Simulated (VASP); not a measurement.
# BN in VASP: a series of runs

The runs below take BN through single point, with PBE+D3(BJ).

Program: VASP 6.6.1. These are calculated values, not measurements. Logs are shortened: lines on timing, memory, paths and dates and some standing lists are left out, and cuts for length are marked.

**1. The cell of the first run**

The cell holds a slab with vacuum, 2 atoms: a = 2.514 Å, b = 2.514 Å, c = 28.000 Å, α = 90.00°, β = 90.00°, γ = 120.00°.

**2. Single point, PBE+D3(BJ)**

Input file INCAR:

```
SYSTEM = BN
PREC     = Accurate       ! precision mode
ENCUT    = 520            ! plane-wave cutoff, eV
EDIFF    = 1E-6           ! SCF threshold, eV
ISMEAR   = 0              ! smearing method
SIGMA    = 0.02           ! smearing width, eV
LREAL    = .FALSE.        ! projectors in reciprocal space
LASPH    = .TRUE.         ! aspherical terms in the spheres
NELM     = 120            ! most SCF steps
ALGO     = Normal         ! electronic algorithm
ISIF     = 2              ! what is computed and relaxed
LWAVE    = .FALSE.        ! write WAVECAR
LCHARG   = .FALSE.        ! write CHGCAR
LDIPOL   = .TRUE.       
IDIPOL   = 3            
DIPOL    = 0.5 0.5 0.500
GGA      = PE             ! functional
IVDW     = 12             ! dispersion correction
NBANDS   = 11             ! bands
GGA_COMPAT= .FALSE.      
NELMDL   = -8
```

Input file KPOINTS:

```
regular mesh
0
G
  12 12 1
  0 0 0
```

Input file POSCAR:

```
BN
1.0
    2.5140000000      0.0000000000      0.0000000000
   -1.2570000000      2.1771878651      0.0000000000
    0.0000000000      0.0000000000     28.0000000000
B N
1 1
Direct
    0.3333333333      0.6666666667      0.5153035714
    0.6666666667      0.3333333333      0.4846964286
```

Potentials or basis: VASP PAW PBE potentials, release 64 (B, N).

The run is started by

```sh
$ cat potpaw_PBE.64/B/POTCAR potpaw_PBE.64/N/POTCAR > POTCAR
$ mpirun -np 1 vasp_std > vasp.out
```

OUTCAR:

```text
SYSTEM = BN
   PREC = Accurate
   ENCUT = 520
   EDIFF = 1E-6
   ISMEAR = 0
   LREAL = .FALSE.
   LASPH = .TRUE.
   NELM = 120
   ISIF = 2
   GGA = PE
   IVDW = 12
   NELMDL = -8
 IVDW          = 12

 ion  position               nearest neighbor table
   1  0.333  0.667  0.515-   2 1.69   2 1.69   2 1.69
   2  0.667  0.333  0.485-   1 1.69   1 1.69   1 1.69

  LATTYP: Found a hexagonal cell.
 ALAT       =     2.5140000000
 C/A-ratio  =    11.1376292761

  Lattice vectors:

 A1 = (   2.5140000000,   0.0000000000,   0.0000000000)
 A2 = (  -1.2570000000,   2.1771878651,   0.0000000000)
 A3 = (   0.0000000000,   0.0000000000,  28.0000000000)

Analysis of symmetry for initial positions (statically):
=====================================================================
 Subroutine PRICEL returns:
 Original cell was already a primitive cell.

 Routine SETGRP: Setting up the symmetry group for a
 hexagonal supercell.

 Subroutine GETGRP returns: Found  6 space group operations
 (whereof  6 operations were pure point group operations)
 out of a pool of 24 trial point group operations.

The static configuration has the point symmetry C_3v.

Analysis of symmetry for dynamics (positions and initial velocities):
=====================================================================
 Subroutine PRICEL returns:
 Original cell was already a primitive cell.

 Routine SETGRP: Setting up the symmetry group for a
 hexagonal supercell.

 Subroutine GETGRP returns: Found  6 space group operations
 (whereof  6 operations were pure point group operations)
 out of a pool of 24 trial point group operations.

The dynamic configuration has the point symmetry C_3v.

 Subroutine INISYM returns: Found  6 space group operations
 (whereof  6 operations are pure point group operations),
 and found     1 'primitive' translations

----------------------------------------------------------------------------------------

                                     Primitive cell

  volume of cell :     153.2566

  direct lattice vectors                    reciprocal lattice vectors
     2.514000000  0.000000000  0.000000000     0.397772474  0.229654045  0.000000000
    -1.257000000  2.177187865  0.000000000     0.000000000  0.459308090  0.000000000
     0.000000000  0.000000000 28.000000000     0.000000000  0.000000000  0.035714286

  length of vectors
     2.514000000  2.514000000 28.000000000     0.459308090  0.459308090  0.035714286

  position of ions in fractional coordinates (direct lattice)
     0.333333333  0.666666667  0.515303571
     0.666666667  0.333333333  0.484696429

  ion indices of the primitive-cell ions
   primitive index   ion index
                 1           1
                 2           2

----------------------------------------------------------------------------------------

 KPOINTS: regular mesh

Automatic generation of k-mesh.
 Grid dimensions read from file:
 generate k-points for:   12   12    1

 Generating k-lattice:

  Cartesian coordinates                     Fractional coordinates (reciprocal lattice)
     0.033147706  0.019137837  0.000000000     0.083333333  0.000000000  0.000000000
     0.000000000  0.038275674  0.000000000     0.000000000  0.083333333  0.000000000
     0.000000000  0.000000000  0.035714286     0.000000000  0.000000000  1.000000000

  Length of vectors
     0.038275674  0.038275674  0.035714286

  Shift w.r.t. Gamma in fractional coordinates (k-lattice)
     0.000000000  0.000000000  0.000000000

 Subroutine IBZKPT returns following result:
 ===========================================

 Found     19 irreducible k-points:

 Following reciprocal coordinates:
            Coordinates               Weight
  0.000000  0.000000  0.000000      1.000000
  0.083333  0.000000  0.000000      6.000000
  0.166667 -0.000000  0.000000      6.000000
  0.250000  0.000000  0.000000      6.000000
  0.333333  0.000000  0.000000      6.000000
  0.416667  0.000000  0.000000      6.000000
[... 11 lines left out ...]
  0.333333  0.250000  0.000000     12.000000
  0.333333  0.333333  0.000000      2.000000
   k-points           NKPTS =     19   k-points in BZ     NKDIM =     19   number of bands    NBANDS=     11
   number of dos      NEDOS =    301   number of ions     NIONS =      2
   total plane-waves  NPLWV =  84000
   dimension x,y,z NGX =    20 NGY =   20 NGZ =  210
   dimension x,y,z NGXF=    40 NGYF=   40 NGZF=  420
   ions per type =               1   1
   NGX,Y,Z   is equivalent  to a cutoff of  13.23, 13.23, 12.47 a.u.
   NGXF,Y,Z  is equivalent  to a cutoff of  26.45, 26.45, 24.94 a.u.
 SYSTEM =  BN
   PREC   = accura    normal or accurate (medium, high low for compatibility)
   ISTART =      0    job   : 0-new  1-cont  2-samecut
   ICHARG =      2    charge: 1-file 2-atom 10-const
   ISPIN  =      1    spin polarized calculation?
   LNONCOLLINEAR =      F non collinear calculations
   LSORBIT =      F    spin-orbit coupling
   LASPH  =      T    aspherical Exc in radial PAW
   ENCUT  =  520.0 eV  38.22 Ry    6.18 a.u.   4.67  4.67 52.06*2*pi/ulx,y,z
   NELM   =    120;   NELMIN=  2; NELMDL= -8     # of ELM steps
   EDIFF  = 0.1E-05   stopping-criterion for ELM
   LREAL  =      F    real-space projection
   EDIFFG = 0.1E-04   stopping-criterion for IOM
   NSW    =      0    number of steps for IOM
   IBRION =     -1    ionic relax: 0-MD 1-quasi-New 2-CG
   NFREE  =      0    steps in history (QN), initial steepest desc. (CG)
   ISIF   =      2    stress and relaxation
   ISYM   =      2    0-nonsym 1-usesym 2-fastsym
   POTIM  = 0.5000    time-step for ionic-motion
   TEBEG  =    0.0;   TEEND  =   0.0 temperature during run
   PSTRESS=    0.0 pullay stress
   NELECT =       8.0000    total number of electrons
   NUPDOWN=      -1.0000    fix difference up-down
   EMIN   =  10.00;   EMAX   =-10.00  energy-range for DOS
   EFERMI =   0.00;   METHOD = LEGACY
   ISMEAR =     0;   SIGMA  =   0.02  broadening in eV -4-tet -1-fermi 0-gaus
   EFERMI_NEDOS =   21; number of points for ismear=-14 and -15
   IALGO  =     38    algorithm
   IMIX   =      4    mixing-type and parameters
     AMIX     =   0.40;   BMIX     =  1.00
     AMIX_MAG =   1.60;   BMIX_MAG =  1.00
  volume/ion in A,a.u.               =      76.63       517.11
  Fermi-wavevector in a.u.,A,eV,Ry     =   0.611831  1.156194  5.093173  0.374338
  Thomas-Fermi vector in A             =   1.667899
   LORBIT       =      0    0 simple, 1 ext, 2 COOP (PROOUT), +10 PAW based schemes
   GGA     = PE    functional components
   LHFCALC =     F    Hartree Fock is set to
   AEXX    =    0.0000 exact exchange contribution
   IVDW    =    12    specifies the selected vdW correction
   LEPSILON=     F    determine dielectric tensor
   LRPA    =     F    only Hartree local field effects (RPA)
 non-spin polarized calculation
 Gauss-broadening in eV      SIGMA  =   0.02
  energy-cutoff  :      520.00
  volume of cell :      153.26
 maximum number of plane-waves:      4173
 NGX is ok and might be reduce to    20
   NGX =  9   NGY =  9   NGZ =105

 dipolmoment           0.000000      0.000000      0.000000 electrons x Angstroem

 number of electron       8.0000000 magnetization

 dipolmoment           0.000000      0.000000     -0.080088 electrons x Angstroem

 Free energy of the ion-electron system (eV)
  ---------------------------------------------------
  ext. energy  EPLUGINS =         0.00000000
  ---------------------------------------------------
  free energy    TOTEN  =       -12.57318278 eV

  energy without entropy =      -12.57233423  energy(sigma->0) =      -12.57275850

 E-fermi :  -4.4334     XC(G=0):  -1.7815

 val. band max:       -4.4422990397   @ k =   0.1667  -0.0000   0.0000
 cond. band min:      -4.4309067563   @ k =   0.0833   0.0833   0.0000
 fundamental gap:      0.0113922834
 Fermi energy:        -4.4333766650

 k-point     1 :       0.0000    0.0000    0.0000
  band No.  band energies     occupation
      1     -21.8470      2.00000
      2     -11.1350      2.00000
      3      -4.9501      2.00000
      4      -3.7338      0.00000
      5      -3.7338      0.00000
      6      -0.6390      0.00000
      7       0.1087      0.00000
      8       0.9850      0.00000
      9       2.0236      0.00000
     10       2.3309      0.00000
     11       2.7582      0.00000

 k-point     2 :       0.0833    0.0000    0.0000
  band No.  band energies     occupation
      1     -21.6978      2.00000
      2     -10.9725      2.00000
      3      -4.8594      2.00000
      4      -4.3776      0.00008
      5      -3.9566      0.00000
      6      -0.4270      0.00000
      7       0.3269      0.00000
      8       1.2013      0.00000
      9       2.2394      0.00000
     10       2.5333      0.00000
     11       2.9748      0.00000

 k-point     3 :       0.1667   -0.0000    0.0000
  band No.  band energies     occupation
      1     -21.2578      2.00000
      2     -10.4955      2.00000
      3      -6.0974      2.00000
      4      -4.5044      2.00000
      5      -4.4423      1.47190
      6       0.2049      0.00000
      7       0.9808      0.00000
      8       1.8481      0.00000
      9       2.8709      0.00000
     10       3.1012      0.00000
     11       3.6028      0.00000
[... 197 lines left out ...]
 k-point    18 :       0.3333    0.2500    0.0000
  band No.  band energies     occupation
      1     -17.9098      2.00000
      2     -11.4511      2.00000
      3      -9.4797      2.00000
      4      -6.6369      2.00000
      5      -3.2417      0.00000
      6       1.0086      0.00000
      7       3.9666      0.00000
      8       7.1237      0.00000
      9       8.0718      0.00000
     10       8.2841      0.00000
     11       8.9505      0.00000

 k-point    19 :       0.3333    0.3333    0.0000
  band No.  band energies     occupation
      1     -17.6894      2.00000
      2     -11.0374      2.00000
      3     -10.4472      2.00000
      4      -6.4050      2.00000
      5      -3.1084      0.00000
      6       0.6375      0.00000
      7       3.9845      0.00000
      8       8.3626      0.00000
      9       8.9383      0.00000
     10       9.5009      0.00000
     11       9.7588      0.00000

------------------------ aborting loop because EDIFF is reached ----------------------------------------

 vacuum level on the upper side and lower side of the slab       (xc-potential included)        -1.308         1.290

 Edisp (eV)   -0.15001

 E8    (eV) :    -0.0480

  FORCE on cell =-STRESS in cart. coord.  units (eV):
  Direction    XX          YY          ZZ          XY          YZ          ZX
  --------------------------------------------------------------------------------------
  -------------------------------------------------------------------------------------
  Total      -1.24241    -1.24241    -7.60749     0.00000     0.00000     0.00000
  in kB     -12.98837   -12.98837   -79.53034     0.00000     0.00000     0.00000
  external pressure =      -35.17 kB  Pullay stress =        0.00 kB

 VOLUME and BASIS-vectors are now :
 -----------------------------------------------------------------------------
  energy-cutoff  :      520.00
  volume of cell :      153.26
      direct lattice vectors                 reciprocal lattice vectors
     2.514000000  0.000000000  0.000000000     0.397772474  0.229654045  0.000000000
    -1.257000000  2.177187865  0.000000000     0.000000000  0.459308090  0.000000000
     0.000000000  0.000000000 28.000000000     0.000000000  0.000000000  0.035714286

 POSITION                                       TOTAL-FORCE (eV/Angst)
 -----------------------------------------------------------------------------------
     -0.00000      1.45146     14.42850         0.000000     -0.000000     -8.862057
      1.25700      0.72573     13.57150        -0.000000      0.000000      8.862057
 -----------------------------------------------------------------------------------
    total drift:                               -0.000000      0.000000      0.000019

  FREE ENERGIE OF THE ION-ELECTRON SYSTEM (eV)
  ---------------------------------------------------
  free  energy   TOTEN  =       -12.7231962052 eV

  energy  without entropy=      -12.7223476565  energy(sigma->0) =      -12.72277193

 vacuum level on the upper side and lower side of the slab        -0.232         2.415
```

It took 40 s on 1 thread of Intel Xeon 6975P-C (Granite Rapids), shared host; peak memory 0.27 GiB.

Results:

| Item | Value |
| --- | --- |
| Free energy | -12.7232 eV |
| Largest force | 8.862 eV/Å |
| Band gap on the k mesh | zero (band 4 reaches -3.73 eV, above the bottom of band 5 at -4.44 eV) |
| Dispersion energy per atom | -0.075 eV |

Forces on the atoms (eV/Å):
```
B    0.000  0.000 -8.862
N    0.000  0.000  8.862
```

Levels at points of the mesh, in eV from the Fermi level:
```csv
k point,band 1,band 2,band 3,band 4,band 5,band 6,band 7,band 8,band 9
"(0.00, 0.00, 0.00)",-17.41,-6.70,-0.52,0.70,0.70,3.79,4.54,5.42,6.46
"(0.50, 0.00, 0.00)",-13.90,-8.07,-2.64,-1.77,0.51,5.39,9.95,10.14,10.95
```

**3. Single point, PBE+D3(BJ)**

Input file INCAR:

```
  ALGO = Normal
  DIPOL = 0.5 0.5 0.500
  EDIFF = 1E-6
  ENCUT = 520
  GGA = PE
  GGA_COMPAT = False
  IDIPOL = 3
  ISIF = 2
  ISMEAR = 0
  IVDW = 12
  LASPH = True
  LCHARG = False
  LDIPOL = True
  LREAL = False
  LWAVE = False
  NBANDS = 11
  NELM = 120
  NELMDL = -8
  PREC = Accurate
  SIGMA = 0.02
```

Input file KPOINTS:

```
k-points
0
Gamma
  12 12 1
```

Input file POSCAR:

```
BN
1.0
    2.5140000000      0.0000000000      0.0000000000
   -1.2570000000      2.1771878651      0.0000000000
    0.0000000000      0.0000000000     28.0000000000
B N
1 1
Direct
    0.3333333333      0.6666666667      0.5025535714
    0.6666666667      0.3333333333      0.4974464286
```

Potentials or basis: VASP PAW PBE potentials, release 64 (B, N).

The run is started by

```sh
$ cat potpaw_PBE.64/B/POTCAR potpaw_PBE.64/N/POTCAR > POTCAR
$ mpirun -np 1 vasp_std > vasp.out
```

Run time: 32 s. Hardware: 1 thread of Intel Xeon 6975P-C (Granite Rapids), shared host; peak memory 0.27 GiB.

Results (log left out):

```
Free energy                : -17.6061 eV
Largest force              : 2.070 eV/Å
Band gap on the k mesh     : 4.31 eV, indirect (least direct gap 4.53 eV)
Dispersion energy per atom : -0.077 eV
```

Forces in eV/Å, atoms in the order of the input:
```
B    0.000  0.000 -2.070
N    0.000  0.000  2.070
```

Levels at points of the mesh, in eV from the valence-band top:
| k point | band 1 | band 2 | band 3 | band 4 | band 5 | band 6 | band 7 | band 8 |
| --- | --- | --- | --- | --- | --- | --- | --- | --- |
| (0.00, 0.00, 0.00) | -17.55 | -5.15 | -1.20 | -1.20 | 4.31 | 5.44 | 5.84 | 6.27 |
| (0.50, 0.00, 0.00) | -14.48 | -8.76 | -3.96 | -0.88 | 4.58 | 9.60 | 12.24 | 12.54 |

**4. Single point, PBE+D3(BJ)**

Input file INCAR:

```
ALGO = Normal ; DIPOL = 0.5 0.5 0.500
EDIFF = 1E-6 ; ENCUT = 520
GGA = PE ; GGA_COMPAT = False
IDIPOL = 3 ; ISIF = 2
ISMEAR = 0 ; IVDW = 12
LASPH = True ; LCHARG = True
LDIPOL = True ; LELF = True
LREAL = False ; LVACPOTAV = True
LVHAR = True ; LWAVE = False
NBANDS = 11 ; NELM = 120
NELMDL = -8 ; PREC = Accurate
SIGMA = 0.02
```

KPOINTS is that of step 3.

Input file POSCAR:

```
BN
1.0
    2.5140000000      0.0000000000      0.0000000000
   -1.2570000000      2.1771878651      0.0000000000
    0.0000000000      0.0000000000     28.0000000000
B N
1 1
Direct
    0.3333333333      0.6666666667      0.5076607143
    0.6666666667      0.3333333333      0.4923392857
```

The run is started by

```sh
$ cat potpaw_PBE.64/B/POTCAR potpaw_PBE.64/N/POTCAR > POTCAR
$ mpirun -np 1 vasp_std > vasp.out
```

It took 32 s on 1 thread of Intel Xeon 6975P-C (Granite Rapids), shared host; peak memory 0.27 GiB.

It converged, with:

* Free energy: -16.4214 eV
* Largest force: 6.212 eV/Å
* Band gap on the k mesh: 3.02 eV, direct
* Dispersion energy per atom: -0.076 eV

Forces on the atoms (eV/Å):
```
B    0.000  0.000 -6.212
N    0.000  0.000  6.212
```

Levels at points of the mesh, in eV from the valence-band top:
```
           k point  band 2  band 3  band 4  band 5  band 6  band 7
(0.00, 0.00, 0.00)   -4.93    0.00    0.00    3.02    4.80    5.32
(0.50, 0.00, 0.00)   -8.06   -2.72   -0.76    3.55    9.12   11.57
```

**5. Single point, PBE+D3(BJ)**

Input file INCAR:

```
PREC = Accurate
ENCUT = 520
EDIFF = 1E-6
ISMEAR = 0
SIGMA = 0.02
LREAL = False
LASPH = True
NELM = 120
ALGO = Normal
ISIF = 2
LWAVE = False
LCHARG = False
LDIPOL = True
IDIPOL = 3
DIPOL = 0.5 0.5 0.500
GGA = PE
IVDW = 12
NBANDS = 11
GGA_COMPAT = False
NELMDL = -8
```

Input file KPOINTS:

```
Automatic mesh
0
Gamma
  12 12 1
```

Input file POSCAR:

```
BN
1.0
    2.5140000000      0.0000000000      0.0000000000
   -1.2570000000      2.1771878651      0.0000000000
    0.0000000000      0.0000000000     28.0000000000
B N
1 1
Direct
    0.3333333333      0.6666666667      0.5127500000
    0.6666666667      0.3333333333      0.4872500000
```

The run is started by

```sh
$ cat potpaw_PBE.64/B/POTCAR potpaw_PBE.64/N/POTCAR > POTCAR
$ mpirun -np 1 vasp_std > vasp.out
```

Wall time 35 s (1 thread of Intel Xeon 6975P-C (Granite Rapids), shared host); peak memory 0.27 GiB.

It converged, with:

| Property | Result |
| --- | --- |
| Free energy | -14.0922 eV |
| Largest force | 9.826 eV/Å |
| Band gap on the k mesh | zero (filled and empty bands touch) |
| Dispersion energy per atom | -0.075 eV |

Forces on the atoms (eV/Å):
```
B    0.000  0.000 -9.826
N    0.000  0.000  9.826
```

Levels at points of the mesh, in eV from the Fermi level:
| k point | band 1 | band 2 | band 3 | band 4 | band 5 | band 6 | band 7 | band 8 |
| --- | --- | --- | --- | --- | --- | --- | --- | --- |
| (0.00, 0.00, 0.00) | -17.86 | -6.74 | -0.15 | 0.00 | 0.00 | 2.74 | 3.27 | 4.25 |
| (0.50, 0.00, 0.00) | -14.43 | -8.63 | -2.62 | -2.60 | 0.71 | 6.04 | 9.80 | 10.23 |
